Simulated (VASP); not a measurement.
# Zr5Cu2 (Cm) in VASP: single point with PBEsol+D3(BJ)

Aim: the single point of Zr5Cu2 with PBEsol+D3(BJ).

All numbers are computed with VASP 6.6.1; they aren't measurements. Logs are shortened: lines on timing, memory, paths and dates and some standing lists are left out, and cuts for length are marked.

## Step 1: The cell of the first run

The structure is monoclinic, space group Cm (No. 8). The conventional cell has a = 6.097 Å, b = 6.097 Å, c = 8.623 Å, α = 90.00°, β = 90.00°, γ = 90.00°. Within 3.4 Å of Zr (site symmetry m) lie 2 Cu at 2.58 to 2.59 Å and 2 Zr at 2.69 to 2.70 Å. Zr (site symmetry m) has 5 Zr at 2.70 to 3.05 Å and 4 Cu at 3.05 Å within 3.6 Å. Within 4.0 Å of Zr (site symmetry 1) lie 8 Zr at 3.05 Å and 4 Cu at 3.05 Å. Zr (site symmetry m) has 5 Zr at 2.69 to 3.05 Å and 4 Cu at 3.05 Å within 3.5 Å. Cu (site symmetry m) has 9 Zr at 2.59 to 3.05 Å within 3.4 Å. Cu (site symmetry m) has 9 Zr at 2.58 to 3.05 Å within 3.4 Å.

## Step 2: Single point, PBEsol+D3(BJ)

The input, INCAR:

```
PREC = Accurate
ENCUT = 520
EDIFF = 1E-6
ISMEAR = 0
SIGMA = 0.1
LREAL = F
LASPH = T
NELM = 120
ALGO = Normal
ISIF = 2
LWAVE = F
LCHARG = T
GGA = PS
IVDW = 12
LELF = T
LVHAR = T
NBANDS = 50
GGA_COMPAT = F
```

The input, KPOINTS:

```
Automatic mesh
0
Gamma
  1 2 2
  0 0.5 0.5
```

The input, POSCAR:

```
Zr5Cu2
1.0
    8.6230340000      0.0000000000      0.0000000000
    0.0000000000      4.3115170000      0.0000000000
    0.0000000000      0.0000000000      4.3115170000
Zr Cu
5 2
Direct
    0.2506105160      0.2343590435      0.2343588115
    0.0000000000      0.5000001160      0.5000001160
    0.7500000580      0.5000001160      0.0000000000
    0.7500000580      0.0000000000      0.5000001160
    0.5000000000      0.5000001160      0.5000001160
    0.0000000000      0.0000000000      0.0000000000
    0.5000000000      0.0000000000      0.0000000000
```

Potentials or basis: VASP PAW PBE potentials, release 64 (Zr_sv, Cu).

Command:

```sh
cat potpaw_PBE.64/Zr_sv/POTCAR potpaw_PBE.64/Cu/POTCAR > POTCAR
mpirun -np 1 vasp_std > vasp.out
```

OUTCAR:

```text
PREC = Accurate
   ENCUT = 520
   EDIFF = 1E-6
   ISMEAR = 0
   LREAL = F
   LASPH = T
   NELM = 120
   ISIF = 2
   GGA = PS
   IVDW = 12
 IVDW          = 12

 ion  position               nearest neighbor table
   1  0.251  0.234  0.234-   7 2.58   6 2.59   5 2.69   2 2.70
   2  0.000  0.500  0.500-   1 2.70   6 3.05   4 3.05   3 3.05   6 3.05   6 3.05   4 3.05   3 3.05
                             6 3.05
   3  0.750  0.500  0.000-   4 3.05   2 3.05   6 3.05   5 3.05   7 3.05   4 3.05   4 3.05   2 3.05
                             6 3.05   5 3.05   7 3.05   4 3.05
   4  0.750  0.000  0.500-   3 3.05   2 3.05   6 3.05   5 3.05   7 3.05   3 3.05   3 3.05   2 3.05
                             6 3.05   5 3.05   7 3.05   3 3.05
   5  0.500  0.500  0.500-   1 2.69   7 3.05   4 3.05   3 3.05   7 3.05   7 3.05   4 3.05   3 3.05
                             7 3.05
   6  0.000  0.000  0.000-   1 2.59   2 3.05   3 3.05   4 3.05   2 3.05   2 3.05   3 3.05   4 3.05
                             2 3.05
   7  0.500  0.000  0.000-   1 2.58   5 3.05   4 3.05   3 3.05   5 3.05   5 3.05   4 3.05   3 3.05
                             5 3.05

  LATTYP: Found a simple tetragonal cell.
 ALAT       =     4.3115170000
 C/A-ratio  =     2.0000000000

  Lattice vectors:

 A1 = (   0.0000000000,   4.3115170000,   0.0000000000)
 A2 = (   0.0000000000,   0.0000000000,   4.3115170000)
 A3 = (   8.6230340000,   0.0000000000,   0.0000000000)

Analysis of symmetry for initial positions (statically):
=====================================================================
 Subroutine PRICEL returns:
 Original cell was already a primitive cell.

 Routine SETGRP: Setting up the symmetry group for a
 simple tetragonal supercell.

 Subroutine GETGRP returns: Found  2 space group operations
 (whereof  2 operations were pure point group operations)
 out of a pool of 16 trial point group operations.

The static configuration has the point symmetry C_1h.

Analysis of symmetry for dynamics (positions and initial velocities):
=====================================================================
 Subroutine PRICEL returns:
 Original cell was already a primitive cell.

 Routine SETGRP: Setting up the symmetry group for a
 simple tetragonal supercell.

 Subroutine GETGRP returns: Found  2 space group operations
 (whereof  2 operations were pure point group operations)
 out of a pool of 16 trial point group operations.

The dynamic configuration has the point symmetry C_1h.

 Subroutine INISYM returns: Found  2 space group operations
 (whereof  2 operations are pure point group operations),
 and found     1 'primitive' translations

----------------------------------------------------------------------------------------

                                     Primitive cell

  volume of cell :     160.2951

  direct lattice vectors                    reciprocal lattice vectors
     8.623034000  0.000000000  0.000000000     0.115968463  0.000000000  0.000000000
     0.000000000  4.311517000  0.000000000     0.000000000  0.231936926  0.000000000
     0.000000000  0.000000000  4.311517000     0.000000000  0.000000000  0.231936926

  length of vectors
     8.623034000  4.311517000  4.311517000     0.115968463  0.231936926  0.231936926

  position of ions in fractional coordinates (direct lattice)
     0.250610516  0.234359043  0.234358812
     0.000000000  0.500000116  0.500000116
     0.750000058  0.500000116  0.000000000
     0.750000058  0.000000000  0.500000116
     0.500000000  0.500000116  0.500000116
     0.000000000  0.000000000  0.000000000
     0.500000000  0.000000000  0.000000000

  ion indices of the primitive-cell ions
   primitive index   ion index
                 1           1
                 2           2
                 3           3
                 4           4
                 5           5
                 6           6
                 7           7

----------------------------------------------------------------------------------------

 KPOINTS: Automatic mesh

Automatic generation of k-mesh.
 Grid dimensions read from file:
 generate k-points for:    1    2    2

 Generating k-lattice:

  Cartesian coordinates                     Fractional coordinates (reciprocal lattice)
     0.115968463  0.000000000  0.000000000     1.000000000  0.000000000  0.000000000
     0.000000000  0.115968463  0.000000000     0.000000000  0.500000000  0.000000000
     0.000000000  0.000000000  0.115968463     0.000000000  0.000000000  0.500000000

  Length of vectors
     0.115968463  0.115968463  0.115968463

  Shift w.r.t. Gamma in fractional coordinates (k-lattice)
     0.000000000  0.500000000  0.500000000

 Subroutine IBZKPT returns following result:
 ===========================================

 Found      2 irreducible k-points:

 Following reciprocal coordinates:
            Coordinates               Weight
  0.000000  0.250000  0.250000      2.000000
  0.000000 -0.250000  0.250000      2.000000
   k-points           NKPTS =      2   k-points in BZ     NKDIM =      2   number of bands    NBANDS=     50
   number of dos      NEDOS =    301   number of ions     NIONS =      7
   total plane-waves  NPLWV =  65536
   dimension x,y,z NGX =    64 NGY =   32 NGZ =   32
   dimension x,y,z NGXF=   128 NGYF=   64 NGZF=   64
   ions per type =               5   2
   NGX,Y,Z   is equivalent  to a cutoff of  12.34, 12.34, 12.34 a.u.
   NGXF,Y,Z  is equivalent  to a cutoff of  24.68, 24.68, 24.68 a.u.
 SYSTEM =  unknown system
   PREC   = accura    normal or accurate (medium, high low for compatibility)
   ISTART =      0    job   : 0-new  1-cont  2-samecut
   ICHARG =      2    charge: 1-file 2-atom 10-const
   ISPIN  =      1    spin polarized calculation?
   LNONCOLLINEAR =      F non collinear calculations
   LSORBIT =      F    spin-orbit coupling
   LASPH  =      T    aspherical Exc in radial PAW
   ENCUT  =  520.0 eV  38.22 Ry    6.18 a.u.  16.03  8.02  8.02*2*pi/ulx,y,z
   NELM   =    120;   NELMIN=  2; NELMDL= -5     # of ELM steps
   EDIFF  = 0.1E-05   stopping-criterion for ELM
   LREAL  =      F    real-space projection
   EDIFFG = 0.1E-04   stopping-criterion for IOM
   NSW    =      0    number of steps for IOM
   IBRION =     -1    ionic relax: 0-MD 1-quasi-New 2-CG
   NFREE  =      0    steps in history (QN), initial steepest desc. (CG)
   ISIF   =      2    stress and relaxation
   ISYM   =      2    0-nonsym 1-usesym 2-fastsym
   POTIM  = 0.5000    time-step for ionic-motion
   TEBEG  =    0.0;   TEEND  =   0.0 temperature during run
   PSTRESS=    0.0 pullay stress
   NELECT =      82.0000    total number of electrons
   NUPDOWN=      -1.0000    fix difference up-down
   EMIN   =  10.00;   EMAX   =-10.00  energy-range for DOS
   EFERMI =   0.00;   METHOD = LEGACY
   ISMEAR =     0;   SIGMA  =   0.10  broadening in eV -4-tet -1-fermi 0-gaus
   EFERMI_NEDOS =   21; number of points for ismear=-14 and -15
   IALGO  =     38    algorithm
   IMIX   =      4    mixing-type and parameters
     AMIX     =   0.40;   BMIX     =  1.00
     AMIX_MAG =   1.60;   BMIX_MAG =  1.00
  volume/ion in A,a.u.               =      22.90       154.53
  Fermi-wavevector in a.u.,A,eV,Ry     =   1.309301  2.474219 23.324031  1.714268
  Thomas-Fermi vector in A             =   2.439909
   LORBIT       =      0    0 simple, 1 ext, 2 COOP (PROOUT), +10 PAW based schemes
   GGA     = PS    functional components
   LHFCALC =     F    Hartree Fock is set to
   AEXX    =    0.0000 exact exchange contribution
   IVDW    =    12    specifies the selected vdW correction
   LEPSILON=     F    determine dielectric tensor
   LRPA    =     F    only Hartree local field effects (RPA)
 non-spin polarized calculation
 Gauss-broadening in eV      SIGMA  =   0.10
  energy-cutoff  :      520.00
  volume of cell :      160.30
 maximum number of plane-waves:      4323
   NGX = 33   NGY = 17   NGZ = 17

 number of electron      81.9999992 magnetization

 Free energy of the ion-electron system (eV)
  ---------------------------------------------------
  ext. energy  EPLUGINS =         0.00000000
  ---------------------------------------------------
  free energy    TOTEN  =       -50.11984201 eV

  energy without entropy =      -50.03790261  energy(sigma->0) =      -50.07887231

 E-fermi :   6.8525     XC(G=0): -10.7105

 val. band max:        6.8066321372   @ k =   0.0000  -0.2500   0.2500
 cond. band min:       6.8533309005   @ k =   0.0000   0.2500   0.2500
 fundamental gap:      0.0466987633
 Fermi energy:         6.8524626989

 k-point     1 :       0.0000    0.2500    0.2500
  band No.  band energies     occupation
      1     -41.9907      2.00000
      2     -41.7300      2.00000
      3     -41.6951      2.00000
      4     -41.4414      2.00000
      5     -41.3696      2.00000
      6     -20.5185      2.00000
[... 42 lines left out ...]
     49       8.8842      0.00000
     50       9.5612      0.00000

 k-point     2 :       0.0000   -0.2500    0.2500
  band No.  band energies     occupation
      1     -41.9907      2.00000
      2     -41.7300      2.00000
      3     -41.6950      2.00000
      4     -41.4414      2.00000
      5     -41.3697      2.00000
      6     -20.5151      2.00000
[... 42 lines left out ...]
     49       9.2134      0.00000
     50       9.3564      0.00000

------------------------ aborting loop because EDIFF is reached ----------------------------------------

 Edisp (eV)   -3.37704

 E8    (eV) :    -2.4285

  FORCE on cell =-STRESS in cart. coord.  units (eV):
  Direction    XX          YY          ZZ          XY          YZ          ZX
  --------------------------------------------------------------------------------------
  -------------------------------------------------------------------------------------
  Total      -7.11911   -11.66925   -11.66925    -0.01368     1.07237    -0.01368
  in kB     -71.15672  -116.63619  -116.63619    -0.13671    10.71857    -0.13671
  external pressure =     -101.48 kB  Pullay stress =        0.00 kB

 VOLUME and BASIS-vectors are now :
 -----------------------------------------------------------------------------
  energy-cutoff  :      520.00
  volume of cell :      160.30
      direct lattice vectors                 reciprocal lattice vectors
     8.623034000  0.000000000  0.000000000     0.115968463  0.000000000  0.000000000
     0.000000000  4.311517000  0.000000000     0.000000000  0.231936926  0.000000000
     0.000000000  0.000000000  4.311517000     0.000000000  0.000000000  0.231936926

 POSITION                                       TOTAL-FORCE (eV/Angst)
 -----------------------------------------------------------------------------------
      2.16102      1.01044      1.01044        -0.044114     -0.005145     -0.005145
      0.00000      2.15576      2.15576         1.154478      0.217095      0.217095
      6.46728      2.15576      0.00000         0.004806      0.460369     -0.904510
      6.46728      0.00000      2.15576         0.004806     -0.904510      0.460369
      4.31152      2.15576      2.15576        -1.139245      0.235867      0.235867
      0.00000      0.00000      0.00000        -1.006768      0.003745      0.003745
      4.31152      0.00000      0.00000         1.026037     -0.007422     -0.007422
 -----------------------------------------------------------------------------------
    total drift:                                0.000195     -0.000583      0.001535

  FREE ENERGIE OF THE ION-ELECTRON SYSTEM (eV)
  ---------------------------------------------------
  free  energy   TOTEN  =       -53.4968790505 eV

  energy  without entropy=      -53.4149396452  energy(sigma->0) =      -53.45590935
```

Run time: 40 s. Hardware: 1 thread of Intel Xeon 8481C, shared host; peak memory 0.24 GiB.

Results:

```yaml
Free_energy: -53.4969 eV
Pressure: -10.1 GPa
Largest_force: 1.195 eV/Å
Dispersion_energy_per_atom: -0.482 eV
```

Forces on the atoms (eV/Å):
```
Zr  -0.044 -0.005 -0.005
Zr   1.154  0.217  0.217
Zr   0.005  0.460 -0.905
Zr   0.005 -0.905  0.460
Zr  -1.139  0.236  0.236
Cu  -1.007  0.004  0.004
Cu   1.026 -0.007 -0.007
```

Levels at points of the mesh, in eV from the Fermi level:
| k point | band 39 | band 40 | band 41 | band 42 | band 43 | band 44 |
| --- | --- | --- | --- | --- | --- | --- |
| (0.00, 0.25, 0.25) | -0.40 | -0.27 | -0.09 | 0.00 | 0.18 | 0.42 |

Caveat: the k points lie up to 0.73 Å⁻¹ apart; three body term missing; the PAW data sets were made with another functional, which shifts forces and pressure a little.
